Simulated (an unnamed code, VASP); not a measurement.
One calculation of Pt, two programs

The input INCAR:

```
SYSTEM = Pt
  PREC = Accurate
  ENCUT = 400
  EDIFF = 1E-6
  ISMEAR = 0
  SIGMA = 0.1
  LREAL = .FALSE.
  LASPH = .TRUE.
  NELM = 120
  ALGO = Normal
  ISIF = 2
  LWAVE = .FALSE.
  LCHARG = .FALSE.
  LDIPOL = .TRUE.
  IDIPOL = 3
  DIPOL = 0.5 0.5 0.457
  GGA = PE
  NBANDS = 94
  GGA_COMPAT = .FALSE.
  NELMDL = -8
```

File KPOINTS:

```
regular mesh
0
G
  4 4 1
  0 0 0
```

POSCAR

```
Pt
1.0
    5.6145835603      0.0000000000      0.0000000000
    0.0000000000      5.6145835603      0.0000000000
    0.0000000000      0.0000000000     23.9551651636
Pt
16
Direct
    0.2500000000      0.2500000000      0.3339572049
    0.2500000000      0.7500000000      0.3339572049
    0.7500000000      0.2500000000      0.3339572049
    0.7500000000      0.7500000000      0.3339572049
    0.5000000000      0.5000000000      0.4168226346
    0.5000000000      0.0000000000      0.4168226346
    0.0000000000      0.5000000000      0.4168226346
    0.0000000000      0.0000000000      0.4168226346
    0.7519049298      0.7513865500      0.4987128417
    0.7533536959      0.2492678620      0.4980789700
    0.2485789545      0.7513495546      0.4987181141
    0.2469221673      0.2491906304      0.4980796138
    0.0004710165      0.0111322030      0.5822703637
    0.0002614737      0.4855628473      0.5825019242
    0.5003254075      0.0037057626      0.5814246411
    0.5002912762      0.5001945132      0.5759700582
```

Input for the unnamed code:

```yaml
crystal:
  lattice:
    - [5.6145835603, 0.0, 0.0]
    - [0.0, 5.6145835603, 0.0]
    - [0.0, 0.0, 23.9551651636]
  atoms:
    - { symbol: Pt, position: [0.25, 0.25, 0.3339572049] }
    - { symbol: Pt, position: [0.25, 0.75, 0.3339572049] }
    - { symbol: Pt, position: [0.75, 0.25, 0.3339572049] }
    - { symbol: Pt, position: [0.75, 0.75, 0.3339572049] }
    - { symbol: Pt, position: [0.5, 0.5, 0.4168226346] }
    - { symbol: Pt, position: [0.5, 0.0, 0.4168226346] }
    - { symbol: Pt, position: [0.0, 0.5, 0.4168226346] }
    - { symbol: Pt, position: [0.0, 0.0, 0.4168226346] }
    - { symbol: Pt, position: [0.7519049298, 0.75138655, 0.4987128417] }
    - { symbol: Pt, position: [0.7533536959, 0.249267862, 0.49807897] }
    - { symbol: Pt, position: [0.2485789545, 0.7513495546, 0.4987181141] }
    - { symbol: Pt, position: [0.2469221673, 0.2491906304, 0.4980796138] }
    - { symbol: Pt, position: [0.0004710165, 0.011132203, 0.5822703637] }
    - { symbol: Pt, position: [0.0002614737, 0.4855628473, 0.5825019242] }
    - { symbol: Pt, position: [0.5003254075, 0.0037057626, 0.5814246411] }
    - { symbol: Pt, position: [0.5002912762, 0.5001945132, 0.5759700582] }
basis:
  ecutwfc: 420
kpoints:
  mp_grid: { grid: [4, 4, 1] }
hamiltonian:
  xc: pbe
scf:
  occupations: { method: gaussian, width: 0.1 }
output:
  forces: true
  eigenvalues: true
  write_density: true
  volumetric_format: npy
efield:
  axis: 3
  dipole_correction: true
  ramp_width: 0.04
```

Alike in both runs: task single point; functional PBE; k mesh 4 × 4 × 1; occupations gaussian, width 0.1 eV; no spin polarisation.

|  | VASP | unnamed code |
| --- | --- | --- |
| version | VASP 6.6.1 | unnamed code |
| potentials or method | VASP PAW PBE potentials, release 64 (Pt) | scalar-relativistic, plane waves, PAW |
| plane-wave cutoff (eV) | 400 | 420 |
| valence electrons in the cell | 160 | 288 |

```csv
,VASP,unnamed code,unnamed code less VASP
gap on the k mesh at the Fermi level (eV),none,none,-
rms of the force components (eV/Å),0.285,0.284,-0.0010
```

Atom by atom the forces differ by 0.007 eV/Å (rms over components). A gap of «none» marks a metal or a gap that the smearing closes. VASP's potentials hold 160 valence electrons a cell and the unnamed code's 288, so a difference there can come from the potentials and not from the codes.

Spin-orbit coupling is off throughout.

Run times:

|  | unnamed code | VASP |
| --- | --- | --- |
| wall time | 17 s | not given |
| run on | 4 threads | 1 core |
| processor | Intel Xeon 6975P-C (Granite Rapids) | Intel Xeon 8259CL |
| launch command | `dft run input.yaml --threads 4 --pin off --max-ram 10240MiB --backend cpu --events-out ev --progress --plain --runs-dir out` | `mpirun -np 1 vasp_std > vasp.out` |

Each run was timed once on a host shared with other jobs, which can slow it. A run may also have computed things that aren't shown. The unnamed code was a development build. These times show the scale of the cost.
